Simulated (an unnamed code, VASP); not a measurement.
## Two plane-wave programs on Ru

```
Ru
1.0
     2.69000    0.00000    0.00000
    -1.34500    2.32961    0.00000
     0.00000    0.00000    4.25000
Ru
2
Direct
  0.33333 0.66667 0.25000
  0.66667 0.33333 0.75000
```

Alike in both runs: task single point; functional LDA; k mesh 9 × 9 × 4; occupations gaussian, width 0.1 eV; no spin polarisation.

```csv
,VASP,unnamed code
version,VASP 6.6.1,unnamed code
potentials or method,"VASP PAW LDA potentials, release 64 (Ru_pv), cutoff 500 eV","scalar-relativistic, plane waves, PAW"
valence electrons in the cell,28,32
```

The unnamed code gave:

- gap on the k mesh at the Fermi level (eV): none
- pressure (GPa): -5.9
- traceless stress, the component that is largest in VASP (GPa): -1.60

Problem. What did VASP give for the same quantities?

Solution. gap on the k mesh at the Fermi level (eV): none; pressure (GPa): -5.0; traceless stress, the component that is largest in VASP (GPa): -1.49.

LDA's correlation is that of Perdew and Zunger in VASP and of Perdew and Wang (1992) in the unnamed code. A gap of «none» marks a metal or a gap that the smearing closes. VASP's potentials hold 28 valence electrons a cell and the unnamed code's 32, so a difference there can come from the potentials and not from the codes.

The k mesh is coarse, so the values compare programs but aren't converged.

Time and hardware:

- unnamed code: 0.48 s of wall time on 2 threads of an AMD EPYC 7R13 (Zen 3), started by `dft run input.yaml --threads 2 --pin off --max-ram 22528MiB --backend cpu --events-out ev --progress --plain --runs-dir out`.

Each time is that of a single run on a shared host, so it is rough. A run may also have computed things that aren't shown. The unnamed code was a development build. These times show the scale of the cost.
